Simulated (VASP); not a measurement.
# SiC (F-43m) in VASP: further runs

Runs on SiC. Level: PBE. Tasks: single point.

All numbers are computed with VASP 6.6.1; they aren't measurements. Logs are shortened: lines on timing, memory, paths and dates and some standing lists are left out, and cuts for length are marked.

## Step 1: The cell of the first run

The structure is cubic, space group F-43m (No. 216). Conventional cell: a = 4.244 Å, b = 4.244 Å, c = 4.244 Å, α = 90.00°, β = 90.00°, γ = 90.00°. Within 2.4 Å of Si (site symmetry -43m) lie 4 C at 1.84 Å. C (site symmetry -43m) has 4 Si at 1.84 Å within 2.4 Å.

## Step 2: Single point, PBE (9.56 Å³/atom)

The input, INCAR:

```
SYSTEM = SiC
PREC     = Accurate       ! precision mode
ENCUT    = 600            ! plane-wave cutoff, eV
EDIFF    = 1E-6           ! SCF threshold, eV
ISMEAR   = 0              ! smearing method
SIGMA    = 0.02           ! smearing width, eV
LREAL    = .False.        ! projectors in reciprocal space
LASPH    = .True.         ! aspherical terms in the spheres
NELM     = 120            ! most SCF steps
ALGO     = Normal         ! electronic algorithm
ISIF     = 2              ! what is computed and relaxed
LWAVE    = .False.        ! write WAVECAR
LCHARG   = .False.        ! write CHGCAR
GGA      = PE             ! functional
NBANDS   = 11             ! bands
GGA_COMPAT= .False.
```

The input, KPOINTS:

```
regular mesh
0
Gamma
  10 10 10
  0 0 0
```

The input, POSCAR:

```
SiC
1.0
    0.0000000000      2.1221001957      2.1221001957
    2.1221001957      0.0000000000      2.1221001957
    2.1221001957      2.1221001957      0.0000000000
Si C
1 1
Direct
    0.0000000000      0.0000000000      0.0000000000
    0.2500000000      0.2500000000      0.2500000000
```

Potentials or basis: VASP PAW PBE potentials, release 64 (Si, C).

Launch:

```
$ cat potpaw_PBE.64/Si/POTCAR potpaw_PBE.64/C/POTCAR > POTCAR
$ mpirun -np 1 vasp_std > vasp.out
```

OUTCAR:

```text
SYSTEM = SiC
   PREC = Accurate
   ENCUT = 600
   EDIFF = 1E-6
   ISMEAR = 0
   LREAL = .False.
   LASPH = .True.
   NELM = 120
   ISIF = 2
   GGA = PE

 ion  position               nearest neighbor table
   1  0.000  0.000  0.000-   2 1.84   2 1.84   2 1.84   2 1.84
   2  0.250  0.250  0.250-   1 1.84   1 1.84   1 1.84   1 1.84

  LATTYP: Found a face centered cubic cell.
 ALAT       =     4.2442003914

  Lattice vectors:

 A1 = (   0.0000000000,   2.1221001957,   2.1221001957)
 A2 = (   2.1221001957,   0.0000000000,   2.1221001957)
 A3 = (   2.1221001957,   2.1221001957,   0.0000000000)

Analysis of symmetry for initial positions (statically):
=====================================================================
 Subroutine PRICEL returns:
 Original cell was already a primitive cell.

 Routine SETGRP: Setting up the symmetry group for a
 face centered cubic supercell.

 Subroutine GETGRP returns: Found 24 space group operations
 (whereof 24 operations were pure point group operations)
 out of a pool of 48 trial point group operations.

The static configuration has the point symmetry T_d .

Analysis of symmetry for dynamics (positions and initial velocities):
=====================================================================
 Subroutine PRICEL returns:
 Original cell was already a primitive cell.

 Routine SETGRP: Setting up the symmetry group for a
 face centered cubic supercell.

 Subroutine GETGRP returns: Found 24 space group operations
 (whereof 24 operations were pure point group operations)
 out of a pool of 48 trial point group operations.

The dynamic configuration has the point symmetry T_d .

 Subroutine INISYM returns: Found 24 space group operations
 (whereof 24 operations are pure point group operations),
 and found     1 'primitive' translations

----------------------------------------------------------------------------------------

                                     Primitive cell

  volume of cell :      19.1129

  direct lattice vectors                    reciprocal lattice vectors
     0.000000000  2.122100196  2.122100196    -0.235615642  0.235615642  0.235615642
     2.122100196  0.000000000  2.122100196     0.235615642 -0.235615642  0.235615642
     2.122100196  2.122100196  0.000000000     0.235615642  0.235615642 -0.235615642

  length of vectors
     3.001102877  3.001102877  3.001102877     0.408098263  0.408098263  0.408098263

  position of ions in fractional coordinates (direct lattice)
     0.000000000  0.000000000  0.000000000
     0.250000000  0.250000000  0.250000000

  ion indices of the primitive-cell ions
   primitive index   ion index
                 1           1
                 2           2

----------------------------------------------------------------------------------------

 KPOINTS: regular mesh

Automatic generation of k-mesh.
 Grid dimensions read from file:
 generate k-points for:   10   10   10

 Generating k-lattice:

  Cartesian coordinates                     Fractional coordinates (reciprocal lattice)
    -0.023561564  0.023561564  0.023561564     0.100000000  0.000000000  0.000000000
     0.023561564 -0.023561564  0.023561564     0.000000000  0.100000000  0.000000000
     0.023561564  0.023561564 -0.023561564     0.000000000  0.000000000  0.100000000

  Length of vectors
     0.040809826  0.040809826  0.040809826

  Shift w.r.t. Gamma in fractional coordinates (k-lattice)
     0.000000000  0.000000000  0.000000000

 Subroutine IBZKPT returns following result:
 ===========================================

 Found     47 irreducible k-points:

 Following reciprocal coordinates:
            Coordinates               Weight
  0.000000  0.000000  0.000000      1.000000
  0.100000  0.000000  0.000000      8.000000
  0.200000  0.000000  0.000000      8.000000
  0.300000  0.000000  0.000000      8.000000
  0.400000  0.000000  0.000000      8.000000
  0.500000  0.000000  0.000000      4.000000
[... 16 lines left out ...]
  0.300000  0.300000  0.000000      6.000000
  0.400000  0.300000  0.000000     24.000000
 [... further k-points ...]
   k-points           NKPTS =     47   k-points in BZ     NKDIM =     47   number of bands    NBANDS=     11
   number of dos      NEDOS =    301   number of ions     NIONS =      2
   total plane-waves  NPLWV =  13824
   dimension x,y,z NGX =    24 NGY =   24 NGZ =   24
   dimension x,y,z NGXF=    48 NGYF=   48 NGZF=   48
   ions per type =               1   1
   NGX,Y,Z   is equivalent  to a cutoff of  13.29, 13.29, 13.29 a.u.
   NGXF,Y,Z  is equivalent  to a cutoff of  26.59, 26.59, 26.59 a.u.
 SYSTEM =  SiC
   PREC   = accura    normal or accurate (medium, high low for compatibility)
   ISTART =      0    job   : 0-new  1-cont  2-samecut
   ICHARG =      2    charge: 1-file 2-atom 10-const
   ISPIN  =      1    spin polarized calculation?
   LNONCOLLINEAR =      F non collinear calculations
   LSORBIT =      F    spin-orbit coupling
   LASPH  =      T    aspherical Exc in radial PAW
   ENCUT  =  600.0 eV  44.10 Ry    6.64 a.u.   5.99  5.99  5.99*2*pi/ulx,y,z
   NELM   =    120;   NELMIN=  2; NELMDL= -5     # of ELM steps
   EDIFF  = 0.1E-05   stopping-criterion for ELM
   LREAL  =      F    real-space projection
   EDIFFG = 0.1E-04   stopping-criterion for IOM
   NSW    =      0    number of steps for IOM
   IBRION =     -1    ionic relax: 0-MD 1-quasi-New 2-CG
   NFREE  =      0    steps in history (QN), initial steepest desc. (CG)
   ISIF   =      2    stress and relaxation
   ISYM   =      2    0-nonsym 1-usesym 2-fastsym
   POTIM  = 0.5000    time-step for ionic-motion
   TEBEG  =    0.0;   TEEND  =   0.0 temperature during run
   PSTRESS=    0.0 pullay stress
   NELECT =       8.0000    total number of electrons
   NUPDOWN=      -1.0000    fix difference up-down
   EMIN   =  10.00;   EMAX   =-10.00  energy-range for DOS
   EFERMI =   0.00;   METHOD = LEGACY
   ISMEAR =     0;   SIGMA  =   0.02  broadening in eV -4-tet -1-fermi 0-gaus
   EFERMI_NEDOS =   21; number of points for ismear=-14 and -15
   IALGO  =     38    algorithm
   IMIX   =      4    mixing-type and parameters
     AMIX     =   0.40;   BMIX     =  1.00
     AMIX_MAG =   1.60;   BMIX_MAG =  1.00
  volume/ion in A,a.u.               =       9.56        64.49
  Fermi-wavevector in a.u.,A,eV,Ry     =   1.224604  2.314166 20.404038  1.499655
  Thomas-Fermi vector in A             =   2.359672
   LORBIT       =      0    0 simple, 1 ext, 2 COOP (PROOUT), +10 PAW based schemes
   GGA     = PE    functional components
   LHFCALC =     F    Hartree Fock is set to
   AEXX    =    0.0000 exact exchange contribution
   IVDW    =     0    specifies the selected vdW correction
   LEPSILON=     F    determine dielectric tensor
   LRPA    =     F    only Hartree local field effects (RPA)
 non-spin polarized calculation
 Gauss-broadening in eV      SIGMA  =   0.02
  energy-cutoff  :      600.00
  volume of cell :       19.11
 maximum number of plane-waves:       648
   NGX = 11   NGY = 11   NGZ = 11

 number of electron       7.9999999 magnetization

 Free energy of the ion-electron system (eV)
  ---------------------------------------------------
  ext. energy  EPLUGINS =         0.00000000
  ---------------------------------------------------
  free energy    TOTEN  =       -14.93119254 eV

  energy without entropy =      -14.93119254  energy(sigma->0) =      -14.93119254

 E-fermi :   9.1994     XC(G=0): -11.7063

 val. band max:        9.0216890203   @ k =   0.0000   0.0000   0.0000
 cond. band min:      10.3007324151   @ k =   0.5000   0.5000   0.0000
 fundamental gap:      1.2790433947
 Fermi energy:         9.1994136142

 k-point     1 :       0.0000    0.0000    0.0000
  band No.  band energies     occupation
      1      -7.0179      2.00000
      2       9.0217      2.00000
      3       9.0217      2.00000
      4       9.0217      2.00000
      5      16.1935      0.00000
      6      16.9050      0.00000
      7      16.9050      0.00000
      8      16.9050      0.00000
      9      24.0060      0.00000
     10      24.0060      0.00000
     11      26.7670      0.00000

 k-point     2 :       0.1000    0.0000    0.0000
  band No.  band energies     occupation
      1      -6.8100      2.00000
      2       8.0009      2.00000
      3       8.8864      2.00000
      4       8.8864      2.00000
      5      16.3115      0.00000
      6      17.1597      0.00000
      7      17.1597      0.00000
      8      17.3143      0.00000
      9      22.9910      0.00000
     10      22.9910      0.00000
     11      25.9938      0.00000

 k-point     3 :       0.2000    0.0000    0.0000
  band No.  band energies     occupation
      1      -6.1945      2.00000
      2       5.8063      2.00000
      3       8.5756      2.00000
      4       8.5756      2.00000
      5      15.9401      0.00000
      6      17.4969      0.00000
      7      17.4969      0.00000
      8      18.5706      0.00000
      9      22.3109      0.00000
     10      22.3109      0.00000
     11      25.0890      0.00000

 k-point     4 :       0.3000    0.0000    0.0000
  band No.  band energies     occupation
      1      -5.2055      2.00000
      2       3.3762      2.00000
      3       8.2550      2.00000
      4       8.2550      2.00000
      5      15.5350      0.00000
      6      17.2431      0.00000
      7      17.2431      0.00000
      8      19.4192      0.00000
      9      23.2736      0.00000
     10      23.2736      0.00000
     11      24.9693      0.00000
[... 239 lines left out ...]
 k-point    22 :      -0.2000    0.2000    0.0000
  band No.  band energies     occupation
      1      -4.8751      2.00000
      2       4.0926      2.00000
      3       5.6557      2.00000
      4       8.3777      2.00000
      5      15.9753      0.00000
      6      17.7109      0.00000
      7      17.9306      0.00000
      8      18.8980      0.00000
      9      20.8955      0.00000
     10      25.2815      0.00000
     11      29.0597      0.00000

 k-point    23 :       0.3000    0.3000    0.0000
  band No.  band energies     occupation
      1      -4.5950      2.00000
      2       4.6389      2.00000
      3       6.5485      2.00000
      4       6.5485      2.00000
      5      12.3160      0.00000
      6      14.9443      0.00000
      7      21.3594      0.00000
      8      21.3594      0.00000
      9      22.4126      0.00000
     10      26.7453      0.00000
     11      31.6543      0.00000

 k-point    24 :       0.4000    0.3000    0.0000
  band No.  band energies     occupation
      1      -3.6623      2.00000
      2       3.3483      2.00000
      3       5.7134      2.00000
      4       6.2745      2.00000
      5      11.9482      0.00000
      6      14.9843      0.00000
      7      21.5264      0.00000
      8      21.7243      0.00000
      9      23.7613      0.00000
     10      27.8556      0.00000
     11      31.4991      0.00000

 [... further k-points ...]

------------------------ aborting loop because EDIFF is reached ----------------------------------------

  FORCE on cell =-STRESS in cart. coord.  units (eV):
  Direction    XX          YY          ZZ          XY          YZ          ZX
  --------------------------------------------------------------------------------------
  -------------------------------------------------------------------------------------
  Total        2.8426872      2.8426872      2.8426872      0.0000000      0.0000000      0.0000000
  in kB      238.2933927    238.2933927    238.2933927      0.0000000      0.0000000      0.0000000
  external PRESSURE =     238.2933927 kB  Pullay stress =       0.0000000 kB

 VOLUME and BASIS-vectors are now :
 -----------------------------------------------------------------------------
  energy-cutoff  :      600.00
  volume of cell :       19.11
      direct lattice vectors                 reciprocal lattice vectors
     0.000000000  2.122100196  2.122100196    -0.235615642  0.235615642  0.235615642
     2.122100196  0.000000000  2.122100196     0.235615642 -0.235615642  0.235615642
     2.122100196  2.122100196  0.000000000     0.235615642  0.235615642 -0.235615642

 POSITION                                       TOTAL-FORCE (eV/Angst)
 -----------------------------------------------------------------------------------
      0.00000      0.00000      0.00000         0.000000      0.000000      0.000000
      1.06105      1.06105      1.06105        -0.000000     -0.000000     -0.000000
 -----------------------------------------------------------------------------------
    total drift:                                0.000000      0.000000      0.000000

  FREE ENERGIE OF THE ION-ELECTRON SYSTEM (eV)
  ---------------------------------------------------
  free  energy   TOTEN  =       -14.9311925386 eV

  energy  without entropy=      -14.9311925386  energy(sigma->0) =      -14.93119254
```

It took 13 s on 1 thread of Intel Xeon 8481C, shared host; peak memory 0.14 GiB.

What came out:

```yaml
Free_energy: -14.9312 eV
Pressure: 23.8 GPa
Band_gap_on_the_k_mesh: 1.28 eV (least direct gap 4.62 eV)
```

Caveat: the cell stands under pressure. A k mesh can miss the band edges.

## Step 3: Single point, PBE (10.82 Å³/atom)

This run uses another cell than the first one, of 10.82 Å³/atom.

The input, INCAR:

```
PREC     = Accurate       # precision mode
ENCUT    = 600            # plane-wave cutoff, eV
EDIFF    = 1E-6           # SCF threshold, eV
ISMEAR   = 0              # smearing method
SIGMA    = 0.02           # smearing width, eV
LREAL    = False          # projectors in reciprocal space
LASPH    = True           # aspherical terms in the spheres
NELM     = 120            # most SCF steps
ALGO     = Normal         # electronic algorithm
ISIF     = 2              # what is computed and relaxed
LWAVE    = False          # write WAVECAR
LCHARG   = False          # write CHGCAR
GGA      = PE             # functional
NBANDS   = 11             # bands
GGA_COMPAT= False
```

The input, KPOINTS:

```
regular mesh
0
Gamma
  10 10 10
```

The input, POSCAR:

```
SiC
1.0
    0.0000000000      2.2115554332      2.2115554332
    2.2115554332      0.0000000000      2.2115554332
    2.2115554332      2.2115554332      0.0000000000
Si C
1 1
Direct
    0.0000000000      0.0000000000      0.0000000000
    0.2500000000      0.2500000000      0.2500000000
```

Potentials or basis: VASP PAW PBE potentials, release 64 (Si, C).

Launch:

```
$ cat potpaw_PBE.64/Si/POTCAR potpaw_PBE.64/C/POTCAR > POTCAR
$ mpirun -np 1 vasp_std > vasp.out
```

It took 13 s on 1 thread of Intel Xeon 8481C, shared host; peak memory 0.15 GiB.

The run converged. Its results:

```yaml
Free_energy: -15.0502 eV
Pressure: -6.1 GPa
Band_gap_on_the_k_mesh: 1.40 eV (least direct gap 4.50 eV)
```

Levels at points of the mesh, in eV from the valence-band top:
| k point | band 1 | band 2 | band 3 | band 4 | band 5 | band 6 | band 7 | band 8 | band 9 |
| --- | --- | --- | --- | --- | --- | --- | --- | --- | --- |
| (0.00, 0.00, 0.00) | -15.06 | 0.00 | 0.00 | 0.00 | 5.71 | 7.01 | 7.01 | 7.01 | 14.25 |
| (0.50, 0.00, 0.00) | -11.65 | -8.29 | -1.04 | -1.04 | 5.04 | 7.05 | 7.05 | 9.81 | 15.68 |
| (0.50, 0.50, 0.00) | -10.25 | -7.66 | -3.10 | -3.10 | 1.40 | 4.17 | 13.52 | 13.52 | 14.20 |

Caveat: the cell stands under tension.
